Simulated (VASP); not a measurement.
A run of VASP 6.6.1 is set up as follows.

File INCAR:

```
SYSTEM = K
PREC = Accurate
ENCUT = 400
EDIFF = 1E-6
ISMEAR = 0
SIGMA = 0.1
LREAL = .FALSE.
LASPH = .TRUE.
NELM = 120
ALGO = Normal
ISIF = 2
LWAVE = .FALSE.
LCHARG = .TRUE.
GGA = PE
LELF = .TRUE.
LVHAR = .TRUE.
NBANDS = 16
GGA_COMPAT = .FALSE.
```

KPOINTS

```
regular mesh
0
G
  6 6 6
  0 0 0
```

File POSCAR:

```
K
1.0
    0.0000000000      4.6267460000      4.6267460000
    4.6267460000      0.0000000000      4.6267460000
    4.6267460000      4.6267460000      0.0000000000
K
2
Direct
    0.2500000000      0.2500000000      0.2500000000
    0.7500000000      0.7500000000      0.7500000000
```

Potentials or basis: VASP PAW PBE potentials, release 64 (K_sv).

Run with:

```bash
$ cat potpaw_PBE.64/K_sv/POTCAR > POTCAR
$ mpirun -np 1 vasp_std > vasp.out
```

**Question.** What does it give for the pressure?

**Answer.** -0.4 GPa.

**Question.** Estimate the band gap on the k mesh.

**Answer.** Zero (bands 9 and 10 overlap by 0.51 eV).

Cost: the PBE single point behind this (2 atoms in its input) took 41 s of wall time on one MPI rank of AMD EPYC 7R13 (Zen 3). The host was shared, so the time is rough.
